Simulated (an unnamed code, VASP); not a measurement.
## Two plane-wave programs on Co

INCAR

```
SYSTEM = Co
  PREC = Accurate
  ENCUT = 520
  EDIFF = 1E-6
  ISMEAR = 0
  SIGMA = 0.1
  LREAL = .False.
  LASPH = .True.
  NELM = 150
  ALGO = Normal
  ISIF = 2
  LWAVE = .False.
  LCHARG = .True.
  ISPIN = 2
  MAGMOM = 1.558 1.558
  LORBIT = 11
  LMAXMIX = 4
  LELF = .True.
  LVHAR = .True.
  NBANDS = 20
```

KPOINTS

```
Automatic mesh
0
Gamma
  15 15 8
  0 0 0
```

File POSCAR:

```
Co
1.0
    2.4273810165      0.0000000000      0.0000000000
   -1.2136905082      2.1021736250      0.0000000000
    0.0000000000      0.0000000000      3.9230481332
Co
2
Direct
    0.3333333333      0.6666666667      0.2500000000
    0.6666666667      0.3333333333      0.7500000000
```

Input for the unnamed code:

```yaml
crystal:
  lattice:
    - [2.4273810165, 0.0, 0.0]
    - [-1.2136905082, 2.102173625, 0.0]
    - [0.0, 0.0, 3.9230481332]
  atoms:
    - { symbol: Co, position: [0.3333333333, 0.6666666667, 0.25], spin: 1.558 }
    - { symbol: Co, position: [0.6666666667, 0.3333333333, 0.75], spin: 1.558 }
hamiltonian:
  xc: lda
  pseudopotentials:
    kind: paw
    paw:
      Co: "pseudopotentials/Co.paw"
basis:
  ecutwfc: 420
  fft_grid_basis: typed
kpoints:
  mp_grid: { grid: [15, 15, 8], shift: [0, 0, 0] }
magnetization:
  spin_polarized: true
scf:
  occupations: { method: gaussian, width: 0.1 }
  lower_state_search: "off"
output:
  stress: true
  write_density: true
  write_potential: true
  elf: true
  volumetric_format: npy
```

Alike in both runs: task single point; functional LDA; k mesh 15 × 15 × 8; occupations gaussian, width 0.1 eV; collinear spin.

|  | VASP | unnamed code |
| --- | --- | --- |
| version | VASP 6.6.1 | unnamed code |
| potentials or method | VASP PAW LDA potentials, release 64 (Co), cutoff 520 eV | plane waves (420 eV) with PAW, scalar-relativistic |
| valence electrons in the cell | 18 | 34 |

The unnamed code gave:

```
pressure (GPa)                                                : 0.2
traceless stress, the component that is largest in VASP (GPa) : -0.65
net moment per atom (μB)                                      : 1.52
size of the moment on the site where the two differ most (μB) : 1.57
```

Q: What did VASP give for the same quantities?

A: Pressure (GPa): -1.1; traceless stress, the component that is largest in VASP (GPa): -0.66; net moment per atom (μB): 1.49; size of the moment on the site where the two differ most (μB): 1.49.

LDA's correlation is that of Perdew and Zunger in VASP and of Perdew and Wang (1992) in the unnamed code. Site moments also hang on the region over which each program counts them. VASP's potentials hold 18 valence electrons a cell and the unnamed code's 34, so a difference there can come from the potentials and not from the codes.

Time and hardware:

|  | unnamed code | VASP |
| --- | --- | --- |
| wall time | 6.7 s | not given |
| run on | 2 threads | 1 core |
| processor | Arm Neoverse V1 | Intel Xeon 6975P-C (Granite Rapids) |
| launch command | `dft run input.yaml --threads 2 --pin off --max-ram 5120MiB --backend cpu --events-out ev --progress --plain --runs-dir out` | `mpirun -np 1 vasp_std > vasp.out` |

Each time is that of a single run on a host shared with other jobs, which can slow it. A run may also have computed things that aren't shown. The unnamed code was a development build.
